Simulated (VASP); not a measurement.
A run of VASP 6.6.1:

The input INCAR:

```
ALGO = Normal
EDIFF = 1E-6
ENCUT = 600
GGA = PE
GGA_COMPAT = F
ISIF = 2
ISMEAR = 0
LASPH = T
LCHARG = T
LELF = T
LREAL = F
LVHAR = T
LWAVE = F
NBANDS = 15
NELM = 120
PREC = Accurate
SIGMA = 0.01
```

Contents of KPOINTS:

```
k-points
0
Gamma
  2 2 2
```

The input POSCAR:

```
BaO
1.0
    0.0000000000      2.4963772400      2.4963772400
    2.4963772400      0.0000000000      2.4963772400
    2.4963772400      2.4963772400      0.0000000000
Ba O
1 1
Direct
    0.0000000000      0.0000000000      0.0000000000
    0.5000000000      0.5000000000      0.5000000000
```

Potentials or basis: VASP PAW PBE potentials, release 64 (Ba_sv, O).

Launch:

```console
$ cat potpaw_PBE.64/Ba_sv/POTCAR potpaw_PBE.64/O/POTCAR > POTCAR
$ mpirun -np 1 vasp_std > vasp.out
```

Hardware: 1 thread of Intel Xeon 8259CL, on a shared host.

Question: How long does it take, and how much memory?

Answer: It took 15 s on 1 thread of Intel Xeon 8259CL, on a shared host, peak memory 0.15 GiB. Counts: scf iterations 14, k points 3.
